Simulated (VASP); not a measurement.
Input of a VASP 6.6.1 run:

File POSCAR:

```
SiC
1.0
   -1.5387796673     -2.6652445653      0.0000000000
    1.5387796672     -2.6652445654      0.0000000000
    0.0000000000     -0.8885925381     10.0767691650
Si C
4 4
Direct
    0.2343072622      0.2343072622      0.5940376193
    0.6509905955      0.6509905955      0.0940376193
   -0.0573603334     -0.0573603334      0.3440931819
   -0.1407103334     -0.1407103334      0.8440931819
    0.2656524658      0.2656524658      0.4060040042
    0.5156357992      0.5156357992      0.9060040042
    0.9738840788     -0.0261159212      0.1566641945
    0.8905340788     -0.1094659212      0.6566641945
```

Contents of INCAR.step1:

```
SYSTEM = SiC
ALGO = Normal
EDIFF = 1E-4
ENCUT = 520
GGA = PE
ISMEAR = 0
LASPH = .True.
LCHARG = .False.
LREAL = .False.
LWAVE = .True.
NBANDS = 26
NELM = 80
PREC = Accurate
SIGMA = 0.05
```

File INCAR.step2:

```
SYSTEM = SiC
ALGO = Normal
EDIFF = 1E-6
ENCUT = 520
ISIF = 2
ISMEAR = 0
ISTART = 1
LASPH = .True.
LCHARG = .False.
LMIXTAU = .True.
LREAL = .False.
LWAVE = .False.
METAGGA = R2SCAN
NBANDS = 26
NELM = 80
PREC = Accurate
SIGMA = 0.05
```

KPOINTS

```
k-points
0
Gamma
  8 8 3
  0 0 0
```

Potentials or basis: VASP PAW PBE potentials, release 64 (Si, C).

The run is started by

```sh
$ cat potpaw_PBE.64/Si/POTCAR potpaw_PBE.64/C/POTCAR > POTCAR
$ cp INCAR.step1 INCAR
$ mpirun -np 1 vasp_std > vasp.out
$ cp INCAR.step2 INCAR
$ mpirun -np 1 vasp_std > vasp.out
```

(1) Estimate the pressure.

(2) Predict the largest force.

(3) Predict the band gap on the k mesh.

Results:

(1) -1.3 GPa.

(2) 2.243 eV/Å.

(3) 1.03 eV (least direct gap 2.19 eV).

Caveat: the cell differs from its parent crystal (the part above a cut slid along it); the stress differs along the axes, from -7 to 2 GPa; the PAW data sets were made with another functional, which shifts forces and pressure a little.

Cost: the r2SCAN single point behind this (8 atoms in its input) took 5.8 min of wall time on one MPI rank of Intel Xeon Platinum 8259CL (Skylake/Cascade Lake). The host was shared with other jobs, which can slow a run.
